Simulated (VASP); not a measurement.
# Ni2Ge (Pnma) in VASP: single point with PBEsol

Aim: the single point of Ni2Ge with PBEsol.

All numbers are computed with VASP 6.6.1; they aren't measurements. Logs are shortened: lines on timing, memory, paths and dates and some standing lists are left out, and cuts for length are marked.

**1. The cell of the first run**

It takes space group Pnma (No. 62, orthorhombic). The conventional cell has a = 4.971 Å, b = 3.764 Å, c = 7.119 Å, α = 90.00°, β = 90.00°, γ = 90.00°. Within 3.1 Å of Ni (site symmetry m) lie 5 Ge at 2.32 to 2.67 Å and 8 Ni at 2.56 to 2.71 Å. Ni (site symmetry m) has 5 Ge at 2.37 to 2.58 Å and 8 Ni at 2.54 to 2.71 Å within 3.1 Å. Ge (site symmetry m) has 11 Ni at 2.32 to 3.30 Å and 4 Ge at 3.17 to 3.20 Å within 3.4 Å.

**2. Single point, PBEsol (11.10 Å³/atom)**

Contents of INCAR:

```
SYSTEM = Ni2Ge
ALGO     = Fast           ! electronic algorithm
EDIFF    = 1E-6           ! SCF threshold, eV
ENCUT    = 520            ! plane-wave cutoff, eV
GGA      = PS             ! functional
ISIF     = 2              ! what is computed and relaxed
ISMEAR   = 0              ! smearing method
LASPH    = .TRUE.         ! aspherical terms in the spheres
LCHARG   = .FALSE.        ! write CHGCAR
LREAL    = .FALSE.        ! projectors in reciprocal space
LWAVE    = .FALSE.        ! write WAVECAR
NBANDS   = 80             ! bands
NELM     = 60             ! most SCF steps
PREC     = Accurate       ! precision mode
SIGMA    = 0.1            ! smearing width, eV
```

Contents of KPOINTS:

```
k-points
0
G
  8 10 6
  0 0 0
```

Contents of POSCAR:

```
Ni2Ge
1.0
    4.9709376600      0.0000000000      0.0000000000
    0.0000000000      3.7642425129      0.0000000000
    0.0000000000      0.0000000000      7.1192800071
Ni Ge
8 4
Direct
    0.1740750086      0.7500000000      0.4392006102
    0.8259249914      0.2500000000      0.5607993898
    0.6740750086      0.7500000000      0.0607993898
    0.3259249914      0.2500000000      0.9392006102
    0.5449679124      0.7500000000      0.7122468789
    0.4550320876      0.2500000000      0.2877531211
    0.0449679124      0.7500000000      0.7877531211
    0.9550320876      0.2500000000      0.2122468789
    0.2062853358      0.7500000000      0.1115600222
    0.7937146642      0.2500000000      0.8884399778
    0.7062853358      0.7500000000      0.3884399778
    0.2937146642      0.2500000000      0.6115600222
```

Potentials or basis: VASP PAW PBE potentials, release 64 (Ni, Ge_d).

On the command line:

```
cat potpaw_PBE.64/Ni/POTCAR potpaw_PBE.64/Ge_d/POTCAR > POTCAR
mpirun -np 1 vasp_std > vasp.out
```

OUTCAR:

```text
SYSTEM = Ni2Ge
   EDIFF = 1E-6
   ENCUT = 520
   GGA = PS
   ISIF = 2
   ISMEAR = 0
   LASPH = .TRUE.
   LREAL = .FALSE.
   NELM = 60
   PREC = Accurate

 ion  position               nearest neighbor table
   1  0.174  0.750  0.439-  12 2.32  12 2.32   9 2.34  11 2.35   7 2.56   6 2.58   6 2.58  11 2.67
                             5 2.68   2 2.70   2 2.70   8 2.71   8 2.71
   2  0.826  0.250  0.561-  11 2.32  11 2.32  10 2.34  12 2.35   8 2.56   5 2.58   5 2.58  12 2.67
                             6 2.68   1 2.70   1 2.70   7 2.71   7 2.71
   3  0.674  0.750  0.061-  10 2.32  10 2.32  11 2.34   9 2.35   5 2.56   8 2.58   8 2.58   9 2.67
                             7 2.68   4 2.70   4 2.70   6 2.71   6 2.71
   4  0.326  0.250  0.939-   9 2.32   9 2.32  12 2.34  10 2.35   6 2.56   7 2.58   7 2.58  10 2.67
                             8 2.68   3 2.70   3 2.70   5 2.71   5 2.71
   5  0.545  0.750  0.712-  12 2.37  12 2.37  11 2.44   7 2.54   7 2.54   3 2.56  10 2.58  10 2.58
                             2 2.58   2 2.58   1 2.68   4 2.71   4 2.71
   6  0.455  0.250  0.288-  11 2.37  11 2.37  12 2.44   8 2.54   8 2.54   4 2.56   9 2.58   9 2.58
                             1 2.58   1 2.58   2 2.68   3 2.71   3 2.71
   7  0.045  0.750  0.788-  10 2.37  10 2.37   9 2.44   5 2.54   5 2.54   1 2.56  12 2.58  12 2.58
                             4 2.58   4 2.58   3 2.68   2 2.71   2 2.71
   8  0.955  0.250  0.212-   9 2.37   9 2.37  10 2.44   6 2.54   6 2.54   2 2.56  11 2.58  11 2.58
                             3 2.58   3 2.58   4 2.68   1 2.71   1 2.71
   9  0.206  0.750  0.112-   4 2.32   4 2.32   1 2.34   3 2.35   8 2.37   8 2.37   7 2.44   6 2.58
                             6 2.58   3 2.67
  10  0.794  0.250  0.888-   3 2.32   3 2.32   2 2.34   4 2.35   7 2.37   7 2.37   8 2.44   5 2.58
                             5 2.58   4 2.67
  11  0.706  0.750  0.388-   2 2.32   2 2.32   3 2.34   1 2.35   6 2.37   6 2.37   5 2.44   8 2.58
                             8 2.58   1 2.67
  12  0.294  0.250  0.612-   1 2.32   1 2.32   4 2.34   2 2.35   5 2.37   5 2.37   6 2.44   7 2.58
                             7 2.58   2 2.67

  LATTYP: Found a simple orthorhombic cell.
 ALAT       =     3.7642425129
 B/A-ratio  =     1.3205678547
 C/A-ratio  =     1.8912915368

  Lattice vectors:

 A1 = (   0.0000000000,  -3.7642425129,   0.0000000000)
 A2 = (   4.9709376600,   0.0000000000,   0.0000000000)
 A3 = (   0.0000000000,   0.0000000000,   7.1192800071)

Analysis of symmetry for initial positions (statically):
=====================================================================
 Subroutine PRICEL returns:
 Original cell was already a primitive cell.

 Routine SETGRP: Setting up the symmetry group for a
 simple orthorhombic supercell.

 Subroutine GETGRP returns: Found  8 space group operations
 (whereof  2 operations were pure point group operations)
 out of a pool of  8 trial point group operations.

The static configuration has the point symmetry S_2 .
 The point group associated with its full space group is D_2h.

Analysis of symmetry for dynamics (positions and initial velocities):
=====================================================================
 Subroutine PRICEL returns:
 Original cell was already a primitive cell.

 Routine SETGRP: Setting up the symmetry group for a
 simple orthorhombic supercell.

 Subroutine GETGRP returns: Found  8 space group operations
 (whereof  2 operations were pure point group operations)
 out of a pool of  8 trial point group operations.

The dynamic configuration has the point symmetry S_2 .
 The point group associated with its full space group is D_2h.

 Subroutine INISYM returns: Found  8 space group operations
 (whereof  2 operations are pure point group operations),
 and found     1 'primitive' translations

----------------------------------------------------------------------------------------

                                     Primitive cell

  volume of cell :     133.2146

  direct lattice vectors                    reciprocal lattice vectors
     4.970937660  0.000000000  0.000000000     0.201169290  0.000000000  0.000000000
     0.000000000  3.764242513  0.000000000     0.000000000  0.265657698  0.000000000
     0.000000000  0.000000000  7.119280007     0.000000000  0.000000000  0.140463642

  length of vectors
     4.970937660  3.764242513  7.119280007     0.201169290  0.265657698  0.140463642

  position of ions in fractional coordinates (direct lattice)
     0.174075009  0.750000000  0.439200610
[... 32 lines left out ...]
 Grid dimensions read from file:
 generate k-points for:    8   10    6

 Generating k-lattice:

  Cartesian coordinates                     Fractional coordinates (reciprocal lattice)
     0.025146161  0.000000000  0.000000000     0.125000000  0.000000000  0.000000000
     0.000000000  0.026565770  0.000000000     0.000000000  0.100000000  0.000000000
     0.000000000  0.000000000  0.023410607     0.000000000  0.000000000  0.166666667

  Length of vectors
     0.025146161  0.026565770  0.023410607

  Shift w.r.t. Gamma in fractional coordinates (k-lattice)
     0.000000000  0.000000000  0.000000000

 Subroutine IBZKPT returns following result:
 ===========================================

 Found    120 irreducible k-points:

 Following reciprocal coordinates:
            Coordinates               Weight
  0.000000  0.000000  0.000000      1.000000
  0.125000  0.000000  0.000000      2.000000
  0.250000  0.000000  0.000000      2.000000
  0.375000  0.000000  0.000000      2.000000
  0.500000  0.000000  0.000000      1.000000
  0.000000  0.100000  0.000000      2.000000
[... 16 lines left out ...]
  0.250000  0.400000  0.000000      4.000000
  0.375000  0.400000  0.000000      4.000000
 [... further k-points ...]
   k-points           NKPTS =    120   k-points in BZ     NKDIM =    120   number of bands    NBANDS=     80
   number of dos      NEDOS =    301   number of ions     NIONS =     12
   total plane-waves  NPLWV =  60480
   dimension x,y,z NGX =    40 NGY =   28 NGZ =   54
   dimension x,y,z NGXF=    80 NGYF=   56 NGZF=  108
   ions per type =               8   4
   NGX,Y,Z   is equivalent  to a cutoff of  13.38, 12.37, 12.61 a.u.
   NGXF,Y,Z  is equivalent  to a cutoff of  26.75, 24.73, 25.22 a.u.
 SYSTEM =  Ni2Ge
   PREC   = accura    normal or accurate (medium, high low for compatibility)
   ISTART =      0    job   : 0-new  1-cont  2-samecut
   ICHARG =      2    charge: 1-file 2-atom 10-const
   ISPIN  =      1    spin polarized calculation?
   LNONCOLLINEAR =      F non collinear calculations
   LSORBIT =      F    spin-orbit coupling
   LASPH  =      T    aspherical Exc in radial PAW
   ENCUT  =  520.0 eV  38.22 Ry    6.18 a.u.   9.24  7.00 13.24*2*pi/ulx,y,z
   NELM   =     60;   NELMIN=  2; NELMDL= -5     # of ELM steps
   EDIFF  = 0.1E-05   stopping-criterion for ELM
   LREAL  =      F    real-space projection
[... 7 lines left out ...]
   TEBEG  =    0.0;   TEEND  =   0.0 temperature during run
   PSTRESS=    0.0 pullay stress
   NELECT =     136.0000    total number of electrons
   NUPDOWN=      -1.0000    fix difference up-down
   EMIN   =  10.00;   EMAX   =-10.00  energy-range for DOS
   EFERMI =   0.00;   METHOD = LEGACY
   ISMEAR =     0;   SIGMA  =   0.10  broadening in eV -4-tet -1-fermi 0-gaus
   EFERMI_NEDOS =   21; number of points for ismear=-14 and -15
   IALGO  =     68    algorithm
   IMIX   =      4    mixing-type and parameters
     AMIX     =   0.40;   BMIX     =  1.00
     AMIX_MAG =   1.60;   BMIX_MAG =  1.00
  volume/ion in A,a.u.               =      11.10        74.91
  Fermi-wavevector in a.u.,A,eV,Ry     =   1.648430  3.115081 36.971397  2.717321
  Thomas-Fermi vector in A             =   2.737721
   LORBIT       =      0    0 simple, 1 ext, 2 COOP (PROOUT), +10 PAW based schemes
   GGA     = PS    functional components
   LHFCALC =     F    Hartree Fock is set to
   AEXX    =    0.0000 exact exchange contribution
   IVDW    =     0    specifies the selected vdW correction
   LEPSILON=     F    determine dielectric tensor
   LRPA    =     F    only Hartree local field effects (RPA)
 non-spin polarized calculation
 RMM-DIIS sequential band-by-band and
 Gauss-broadening in eV      SIGMA  =   0.10
  energy-cutoff  :      520.00
  volume of cell :      133.21
 maximum number of plane-waves:      3628
 NGX is ok and might be reduce to    40

 number of electron     135.9999980 magnetization

 Free energy of the ion-electron system (eV)
  ---------------------------------------------------
  ext. energy  EPLUGINS =         0.00000000
  ---------------------------------------------------
  free energy    TOTEN  =       -73.20466469 eV

  energy without entropy =      -73.17056071  energy(sigma->0) =      -73.18761270

 E-fermi :  10.7531     XC(G=0): -13.6673

 val. band max:       10.7461636217   @ k =   0.2500   0.3000   0.0000
 cond. band min:      10.7574045596   @ k =   0.2500   0.4000   0.3333
 fundamental gap:      0.0112409379
 Fermi energy:        10.7530909126

 k-point     1 :       0.0000    0.0000    0.0000
  band No.  band energies     occupation
      1     -14.0609      2.00000
      2     -14.0561      2.00000
      3     -14.0533      2.00000
      4     -14.0527      2.00000
      5     -14.0442      2.00000
      6     -14.0406      2.00000
[... 1981 lines left out ...]
     79      16.4127      0.00000
     80      17.4377      0.00000

 [... further k-points ...]

------------------------ aborting loop because EDIFF is reached ----------------------------------------

  FORCE on cell =-STRESS in cart. coord.  units (eV):
  Direction    XX          YY          ZZ          XY          YZ          ZX
  --------------------------------------------------------------------------------------
  -------------------------------------------------------------------------------------
  Total        5.3255677      5.3657489      5.3317841     -0.0000000      0.0000000      0.0000000
  in kB       64.0507921     64.5340526     64.1255571     -0.0000000      0.0000000      0.0000000
  external PRESSURE =      64.2368006 kB  Pullay stress =       0.0000000 kB

 VOLUME and BASIS-vectors are now :
 -----------------------------------------------------------------------------
  energy-cutoff  :      520.00
  volume of cell :      133.21
      direct lattice vectors                 reciprocal lattice vectors
     4.970937660  0.000000000  0.000000000     0.201169290  0.000000000  0.000000000
     0.000000000  3.764242513  0.000000000     0.000000000  0.265657698  0.000000000
     0.000000000  0.000000000  7.119280007     0.000000000  0.000000000  0.140463642

 POSITION                                       TOTAL-FORCE (eV/Angst)
 -----------------------------------------------------------------------------------
      0.86532      2.82318      3.12679        -0.002810      0.000000      0.004734
      4.10562      0.94106      3.99249         0.002810     -0.000000     -0.004734
      3.35078      2.82318      0.43285        -0.002810     -0.000000     -0.004734
      1.62015      0.94106      6.68643         0.002810     -0.000000      0.004734
      2.70900      2.82318      5.07068         0.012047      0.000000      0.009275
      2.26194      0.94106      2.04860        -0.012047      0.000000     -0.009275
      0.22353      2.82318      5.60824         0.012047      0.000000     -0.009275
      4.74740      0.94106      1.51104        -0.012047      0.000000      0.009275
      1.02543      2.82318      0.79423         0.006034     -0.000000     -0.001607
      3.94551      0.94106      6.32505        -0.006034      0.000000      0.001607
      3.51090      2.82318      2.76541         0.006034      0.000000      0.001607
      1.46004      0.94106      4.35387        -0.006034     -0.000000     -0.001607
 -----------------------------------------------------------------------------------
    total drift:                               -0.000000      0.000000      0.000000

  FREE ENERGIE OF THE ION-ELECTRON SYSTEM (eV)
  ---------------------------------------------------
  free  energy   TOTEN  =       -73.2046646940 eV

  energy  without entropy=      -73.1705607115  energy(sigma->0) =      -73.18761270
```

It took 18 min on 1 thread of AMD EPYC 9R45 (Zen 5), shared host; peak memory 0.87 GiB.

Results:

```yaml
Free_energy: -73.2047 eV
Pressure: 6.4 GPa
Largest_force: 0.015 eV/Å
Band_gap_on_the_k_mesh: zero (bands 68 and 69 overlap by 1.63 eV)
```

Forces in eV/Å, atoms in the order of the input:
```
Ni  -0.003  0.000  0.005
Ni   0.003  0.000 -0.005
Ni  -0.003  0.000 -0.005
Ni   0.003  0.000  0.005
Ni   0.012  0.000  0.009
Ni  -0.012  0.000 -0.009
Ni   0.012  0.000 -0.009
Ni  -0.012  0.000  0.009
Ge   0.006  0.000 -0.002
Ge  -0.006  0.000  0.002
Ge   0.006  0.000  0.002
Ge  -0.006  0.000 -0.002
```

Caveat: the cell stands under pressure; the PAW data sets were made with another functional, which shifts forces and pressure a little. Spin polarisation is off, so any magnetic state and its effect on volume and gap are missing.
